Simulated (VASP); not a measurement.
# Ge2As (P-3m1) in VASP: further runs

Runs on Ge2As. Level: PBE. Tasks: relaxation of cell and atoms, single point.

All numbers are computed with VASP 6.6.1; they aren't measurements. Logs are shortened: lines on timing, memory, paths and dates and some standing lists are left out, and cuts for length are marked.

### 1 The cell of the first run

Symmetry: P-3m1, No. 164, trigonal system. Conventional cell: a = 3.472 Å, b = 3.472 Å, c = 5.763 Å, α = 90.00°, β = 90.00°, γ = 120.00°. Ge (site symmetry 3m) has 3 As at 2.41 Å within 3.2 Å. As (site symmetry -3m) has 6 Ge at 2.41 Å within 3.2 Å.

The cell was generated, and may not be a known phase.

### 2 Relaxation of cell and atoms, PBE

File INCAR:

```
PREC = Accurate
ENCUT = 500
EDIFF = 1E-7
ISMEAR = 0
SIGMA = 0.2
LREAL = False
LASPH = True
NELM = 120
ALGO = Normal
ISIF = 3
LWAVE = False
LCHARG = False
GGA = PE
IBRION = 2
NSW = 36
EDIFFG = -0.08
GGA_COMPAT = False
NELMIN = 4
```

File KPOINTS:

```
regular mesh
0
Gamma
  6 6 4
```

File POSCAR:

```
Ge2As
1.0
    3.4722420500      0.0000000000      0.0000000000
   -1.7361210200      3.0070498200      0.0000000000
    0.0000000000      0.0000000000      5.7625923700
Ge As
2 1
Direct
    0.3333333300      0.6666666700      0.2334763100
    0.6666666700      0.3333333300      0.7665236900
    0.0000000000      0.0000000000      0.0000000000
```

Potentials or basis: VASP PAW PBE potentials, release 64 (Ge_d, As).

Started as:

```
$ cat potpaw_PBE.64/Ge_d/POTCAR potpaw_PBE.64/As/POTCAR > POTCAR
$ mpirun -np 1 vasp_std > vasp.out
```

OUTCAR:

```text
PREC = Accurate
   ENCUT = 500
   EDIFF = 1E-7
   ISMEAR = 0
   LREAL = False
   LASPH = True
   NELM = 120
   ISIF = 3
   GGA = PE
   IBRION = 2
   NSW = 36
   EDIFFG = -0.08
   NELMIN = 4

 ion  position               nearest neighbor table
   1  0.333  0.667  0.233-   3 2.41   3 2.41   3 2.41
   2  0.667  0.333  0.767-   3 2.41   3 2.41   3 2.41
   3  0.000  0.000  0.000-   1 2.41   2 2.41   1 2.41   2 2.41   2 2.41   1 2.41

  LATTYP: Found a hexagonal cell.
 ALAT       =     3.4722420500
 C/A-ratio  =     1.6596171255

  Lattice vectors:

 A1 = (   3.4722420500,   0.0000000000,   0.0000000000)
 A2 = (  -1.7361210200,   3.0070498200,   0.0000000000)
 A3 = (   0.0000000000,   0.0000000000,   5.7625923700)

Analysis of symmetry for initial positions (statically):
=====================================================================
 Subroutine PRICEL returns:
 Original cell was already a primitive cell.

 Routine SETGRP: Setting up the symmetry group for a
 hexagonal supercell.

 Subroutine GETGRP returns: Found 12 space group operations
 (whereof 12 operations were pure point group operations)
 out of a pool of 24 trial point group operations.

The static configuration has the point symmetry D_3d.

Analysis of symmetry for dynamics (positions and initial velocities):
=====================================================================
 Subroutine PRICEL returns:
 Original cell was already a primitive cell.

 Routine SETGRP: Setting up the symmetry group for a
 hexagonal supercell.

 Subroutine GETGRP returns: Found 12 space group operations
 (whereof 12 operations were pure point group operations)
 out of a pool of 24 trial point group operations.

The dynamic configuration has the point symmetry D_3d.

 Subroutine INISYM returns: Found 12 space group operations
 (whereof 12 operations are pure point group operations),
 and found     1 'primitive' translations

----------------------------------------------------------------------------------------

                                     Primitive cell

  volume of cell :      60.1684

  direct lattice vectors                    reciprocal lattice vectors
     3.472242050  0.000000000  0.000000000     0.287998355  0.166275928  0.000000000
    -1.736121020  3.007049820  0.000000000     0.000000000  0.332551856  0.000000000
     0.000000000  0.000000000  5.762592370     0.000000000  0.000000000  0.173533010

  length of vectors
     3.472242050  3.472242045  5.762592370     0.332551856  0.332551856  0.173533010

  position of ions in fractional coordinates (direct lattice)
     0.333333330  0.666666670  0.233476310
     0.666666670  0.333333330  0.766523690
     0.000000000  0.000000000  0.000000000

  ion indices of the primitive-cell ions
   primitive index   ion index
                 1           1
                 2           2
                 3           3

----------------------------------------------------------------------------------------

 KPOINTS: regular mesh

Automatic generation of k-mesh.
 Grid dimensions read from file:
 generate k-points for:    6    6    4

 Generating k-lattice:

  Cartesian coordinates                     Fractional coordinates (reciprocal lattice)
     0.047999726  0.027712655  0.000000000     0.166666667 -0.000000000  0.000000000
     0.000000000  0.055425309  0.000000000     0.000000000  0.166666667  0.000000000
     0.000000000  0.000000000  0.043383253     0.000000000  0.000000000  0.250000000

  Length of vectors
     0.055425309  0.055425309  0.043383253

  Shift w.r.t. Gamma in fractional coordinates (k-lattice)
     0.000000000  0.000000000  0.000000000

 Subroutine IBZKPT returns following result:
 ===========================================

 Found     24 irreducible k-points:

 Following reciprocal coordinates:
            Coordinates               Weight
  0.000000  0.000000  0.000000      1.000000
  0.166667 -0.000000  0.000000      6.000000
  0.333333  0.000000  0.000000      6.000000
  0.500000  0.000000  0.000000      3.000000
  0.166667  0.166667  0.000000      6.000000
  0.333333  0.166667  0.000000     12.000000
[... 16 lines left out ...]
  0.333333  0.166667  0.500000     12.000000
  0.333333  0.333333  0.500000      2.000000
   k-points           NKPTS =     24   k-points in BZ     NKDIM =     24   number of bands    NBANDS=     20
   number of dos      NEDOS =    301   number of ions     NIONS =      3
   total plane-waves  NPLWV =  32928
   dimension x,y,z NGX =    28 NGY =   28 NGZ =   42
   dimension x,y,z NGXF=    56 NGYF=   56 NGZF=   84
   ions per type =               2   1
   NGX,Y,Z   is equivalent  to a cutoff of  13.41, 13.41, 12.12 a.u.
   NGXF,Y,Z  is equivalent  to a cutoff of  26.81, 26.81, 24.23 a.u.
 SYSTEM =  unknown system
   PREC   = accura    normal or accurate (medium, high low for compatibility)
   ISTART =      0    job   : 0-new  1-cont  2-samecut
   ICHARG =      2    charge: 1-file 2-atom 10-const
   ISPIN  =      1    spin polarized calculation?
   LNONCOLLINEAR =      F non collinear calculations
   LSORBIT =      F    spin-orbit coupling
   LASPH  =      T    aspherical Exc in radial PAW
   ENCUT  =  500.0 eV  36.75 Ry    6.06 a.u.   6.33  6.33 10.51*2*pi/ulx,y,z
   NELM   =    120;   NELMIN=  4; NELMDL= -5     # of ELM steps
   EDIFF  = 0.1E-06   stopping-criterion for ELM
   LREAL  =      F    real-space projection
   EDIFFG = -.8E-01   stopping-criterion for IOM
   NSW    =     36    number of steps for IOM
   IBRION =      2    ionic relax: 0-MD 1-quasi-New 2-CG
   NFREE  =      1    steps in history (QN), initial steepest desc. (CG)
   ISIF   =      3    stress and relaxation
   ISYM   =      2    0-nonsym 1-usesym 2-fastsym
   POTIM  = 0.5000    time-step for ionic-motion
   TEBEG  =    0.0;   TEEND  =   0.0 temperature during run
   PSTRESS=    0.0 pullay stress
   NELECT =      33.0000    total number of electrons
   NUPDOWN=      -1.0000    fix difference up-down
   EMIN   =  10.00;   EMAX   =-10.00  energy-range for DOS
   EFERMI =   0.00;   METHOD = LEGACY
   ISMEAR =     0;   SIGMA  =   0.20  broadening in eV -4-tet -1-fermi 0-gaus
   EFERMI_NEDOS =   21; number of points for ismear=-14 and -15
   IALGO  =     38    algorithm
   IMIX   =      4    mixing-type and parameters
     AMIX     =   0.40;   BMIX     =  1.00
     AMIX_MAG =   1.60;   BMIX_MAG =  1.00
  volume/ion in A,a.u.               =      20.06       135.35
  Fermi-wavevector in a.u.,A,eV,Ry     =   1.340057  2.532341 24.432703  1.795753
  Thomas-Fermi vector in A             =   2.468400
   LORBIT       =      0    0 simple, 1 ext, 2 COOP (PROOUT), +10 PAW based schemes
   GGA     = PE    functional components
   LHFCALC =     F    Hartree Fock is set to
   AEXX    =    0.0000 exact exchange contribution
   IVDW    =     0    specifies the selected vdW correction
   LEPSILON=     F    determine dielectric tensor
   LRPA    =     F    only Hartree local field effects (RPA)
 conjugate gradient relaxation of ions
 non-spin polarized calculation
 Gauss-broadening in eV      SIGMA  =   0.20
  energy-cutoff  :      500.00
  volume of cell :       60.17
 maximum number of plane-waves:      1541
 NGX is ok and might be reduce to    28

--------------------------------------- Ionic step        1  -------------------------------------------

 number of electron      32.9999994 magnetization

 Free energy of the ion-electron system (eV)
  ---------------------------------------------------
  ext. energy  EPLUGINS =         0.00000000
  ---------------------------------------------------
  free energy    TOTEN  =       -11.45134294 eV

  energy without entropy =      -11.42714221  energy(sigma->0) =      -11.43924258

------------------------ aborting loop because EDIFF is reached ----------------------------------------

  FORCE on cell =-STRESS in cart. coord.  units (eV):
  Direction    XX          YY          ZZ          XY          YZ          ZX
  --------------------------------------------------------------------------------------
  -------------------------------------------------------------------------------------
  Total        9.4416089      9.4416089      6.3306564      0.0000000      0.0000000      0.0000000
  in kB      251.4132000    251.4131994    168.5740856      0.0000004      0.0000000      0.0000000
  external PRESSURE =     223.8001617 kB  Pullay stress =       0.0000000 kB
[... 92 lines left out ...]
  FREE ENERGIE OF THE ION-ELECTRON SYSTEM (eV)
  ---------------------------------------------------
  free  energy   TOTEN  =       -12.5882896588 eV

  energy  without entropy=      -12.5536345250  energy(sigma->0) =      -12.57096209

 E-fermi :   4.7294     XC(G=0):  -9.9370

 val. band max:        4.6054947607   @ k =   0.3333   0.0000   0.5000
 cond. band min:       4.7737697234   @ k =   0.5000   0.0000   0.2500
 fundamental gap:      0.1682749627
 Fermi energy:         4.7294259655

 k-point     1 :       0.0000    0.0000    0.0000
  band No.  band energies     occupation
      1     -20.1235      2.00000
      2     -20.1235      2.00000
      3     -20.1225      2.00000
      4     -20.1225      2.00000
      5     -20.1094      2.00000
      6     -20.1094      2.00000
[... 12 lines left out ...]
     19       6.4515      0.00000
[... 513 lines left out ...]
      4     -20.1190      2.00000
      5     -20.1095      2.00000
      6     -20.1095      2.00000
[... 12 lines left out ...]
     19       7.9859      0.00000
     20       8.8090      0.00000

 E-fermi :  10.0577     XC(G=0): -12.4669

 val. band max:       10.0258098646   @ k =   0.0000   0.0000   0.5000
 cond. band min:      10.0902291995   @ k =   0.3333   0.1667   0.0000
 fundamental gap:      0.0644193349
 Fermi energy:        10.0577132834

 k-point     1 :       0.0000    0.0000    0.0000
  band No.  band energies     occupation
      1     -15.0709      2.00000
      2     -15.0709      2.00000
      3     -14.9812      2.00000
      4     -14.9730      2.00000
      5     -14.9730      2.00000
      6     -14.9301      2.00000
[... 12 lines left out ...]
     19      10.5630      0.00035
[... 513 lines left out ...]
      4     -14.9525      2.00000
      5     -14.9073      2.00000
      6     -14.9050      2.00000
[... 12 lines left out ...]
     19      13.5351      0.00000
     20      15.9761      0.00000

[... ionic steps 4 to 24 ...]

--------------------------------------- Ionic step       25  -------------------------------------------

 number of electron      32.9999998 magnetization

------------------------ aborting loop because EDIFF is reached ----------------------------------------

  FORCE on cell =-STRESS in cart. coord.  units (eV):
  Direction    XX          YY          ZZ          XY          YZ          ZX
  --------------------------------------------------------------------------------------
  -------------------------------------------------------------------------------------
  Total       -1.5969070     -1.5969070     -1.3067216     -0.0000000      0.0000000     -0.0000000
  in kB      -39.6250798    -39.6250797    -32.4245218     -0.0000001      0.0000000     -0.0000000
  external PRESSURE =     -37.2248938 kB  Pullay stress =       0.0000000 kB
[... 59 lines left out ...]
  energy  without entropy=      -13.2875585550  energy(sigma->0) =      -13.29804372

--------------------------------------- Ionic step       27  -------------------------------------------

 number of electron      33.0000020 magnetization

 Free energy of the ion-electron system (eV)
  ---------------------------------------------------
  ext. energy  EPLUGINS =         0.00000000
  ---------------------------------------------------
  free energy    TOTEN  =       -13.31062815 eV

  energy without entropy =      -13.28823861  energy(sigma->0) =      -13.29943338

 E-fermi :   5.7640     XC(G=0): -10.6513

 val. band max:        5.7351030412   @ k =  -0.1667   0.5000   0.2500
 cond. band min:       5.7967587404   @ k =   0.3333   0.0000   0.0000
 fundamental gap:      0.0616556992
 Fermi energy:         5.7639933381

 k-point     1 :       0.0000    0.0000    0.0000
  band No.  band energies     occupation
      1     -18.9416      2.00000
      2     -18.9416      2.00000
      3     -18.8952      2.00000
      4     -18.8952      2.00000
      5     -18.8908      2.00000
      6     -18.8448      2.00000
[... 12 lines left out ...]
     19       7.6417      0.00000
[... 558 lines left out ...]
  FREE ENERGIE OF THE ION-ELECTRON SYSTEM (eV)
  ---------------------------------------------------
  free  energy   TOTEN  =       -13.3106281527 eV

  energy  without entropy=      -13.2882386092  energy(sigma->0) =      -13.29943338

 reached required accuracy - stopping structural energy minimisation
```

Run time: 10 min. Hardware: 1 thread of Intel Xeon 8481C, shared host; peak memory 0.2 GiB.

What came out:

| Quantity | Value |
| --- | --- |
| Free energy | -13.3106 eV |
| Relaxed volume | 20.26 Å³/atom |
| Relaxed cell | a = 3.818 Å, b = 3.818 Å, c = 4.815 Å, α = 90.00°, β = 90.00°, γ = 120.00° |
| Space group after relaxing (to 0.1 Å) | P-3m1 (No. 164) |
| Pressure after relaxing | -0.2 GPa |
| Largest force after relaxing | 0.019 eV/Å |
| Band gap on the k mesh | zero (an odd number of electrons rules out a gap without spin polarisation) |

Forces on the atoms (eV/Å):
```
Ge   0.000  0.000  0.019
Ge   0.000  0.000 -0.019
As   0.000  0.000  0.000
```

Stress tensor (GPa, compression positive):
```
-0.01  0.00  0.00
 0.00 -0.01  0.00
 0.00  0.00 -0.56
```

Final structure:
```xyz
3
Lattice="3.8184 0.0000 0.0000 -1.9092 3.3068 0.0000 0.0000 0.0000 4.8147" Properties=species:S:1:pos:R:3 pbc="T T T"
Ge    0.0000    2.2045    1.5547
Ge    1.9092    1.1023    3.2600
As    0.0000    0.0000    0.0000
```

Levels at points of the mesh, in eV from the Fermi level:
| k point | band 13 | band 14 | band 15 | band 16 | band 17 | band 18 | band 19 | band 20 |
| --- | --- | --- | --- | --- | --- | --- | --- | --- |
| (0.00, 0.00, 0.00) | -7.13 | -0.75 | -0.75 | 0.65 | 0.65 | 1.13 | 1.88 | 5.88 |
| (0.50, 0.00, 0.00) | -6.06 | -3.33 | -3.07 | -2.87 | -2.14 | 2.89 | 3.09 | 3.52 |
| (0.00, 0.00, 0.50) | -2.30 | -0.81 | -0.69 | -0.69 | 2.24 | 2.46 | 2.46 | 2.55 |
| (0.50, 0.00, 0.50) | -8.35 | -5.94 | -2.06 | -0.67 | -0.62 | -0.61 | 4.68 | 4.90 |

Caveat: a cell axis changed by over 15 % at a fixed basis, so the end point is rough; an odd number of electrons without spin polarisation forces a metal; a magnetic or distorted state may lie lower.

### 3 Single point, PBE

This run uses another cell than the first one, of 20.23 Å³/atom.

File INCAR:

```
ALGO = Normal
EDIFF = 1E-6
ENCUT = 500
GGA = PE
GGA_COMPAT = False
ISIF = 2
ISMEAR = 0
LASPH = True
LCHARG = False
LREAL = False
LWAVE = False
NBANDS = 24
NELM = 120
PREC = Accurate
SIGMA = 0.1
```

File KPOINTS:

```
k-points
0
Gamma
  6 6 4
```

File POSCAR:

```
Ge2As
1.0
    3.8423923682      0.0000000000      0.0000000000
   -1.9211961841      3.3276094021      0.0000000000
    0.0000000000      0.0000000000      4.7466666846
Ge As
2 1
Direct
    0.6666666667      0.3333333333      0.6765062330
    0.3333333333      0.6666666667      0.3234937670
    0.0000000000      0.0000000000      0.0000000000
```

Potentials or basis: VASP PAW PBE potentials, release 64 (Ge_d, As).

Started as:

```
$ cat potpaw_PBE.64/Ge_d/POTCAR potpaw_PBE.64/As/POTCAR > POTCAR
$ mpirun -np 1 vasp_std > vasp.out
```

It took 13 s on 1 thread of Intel Xeon 8481C, shared host; peak memory 0.18 GiB.

It converged, with:

- Free energy: -13.3142 eV
- Pressure: 0.0 GPa
- Largest force: 0.018 eV/Å
- Band gap on the k mesh: zero (an odd number of electrons rules out a gap without spin polarisation)

Forces on the atoms (eV/Å):
```
Ge   0.000  0.000 -0.018
Ge   0.000  0.000  0.018
As   0.000  0.000  0.000
```

Stress tensor (GPa, compression positive):
```
 0.17  0.00  0.00
 0.00  0.17  0.00
 0.00  0.00 -0.19
```

Levels at points of the mesh, in eV from the Fermi level:
```csv
k point,band 12,band 13,band 14,band 15,band 16,band 17,band 18,band 19,band 20,band 21
"(0.00, 0.00, 0.00)",-7.75,-7.07,-0.94,-0.94,0.43,0.43,0.94,1.67,5.69,5.69
"(0.50, 0.00, 0.00)",-9.76,-6.14,-3.32,-3.25,-2.84,-2.12,2.81,3.02,3.49,4.06
"(0.00, 0.00, 0.50)",-11.12,-2.35,-0.86,-0.86,-0.69,2.06,2.06,2.30,2.30,3.04
"(0.50, 0.00, 0.50)",-8.52,-8.43,-6.03,-2.19,-0.78,-0.77,-0.72,4.82,5.09,7.54
```

Caveat: an odd number of electrons without spin polarisation forces a metal; a magnetic or distorted state may lie lower.

The gap in the log of VASP goes by the Fermi energy; the results here count the filled bands.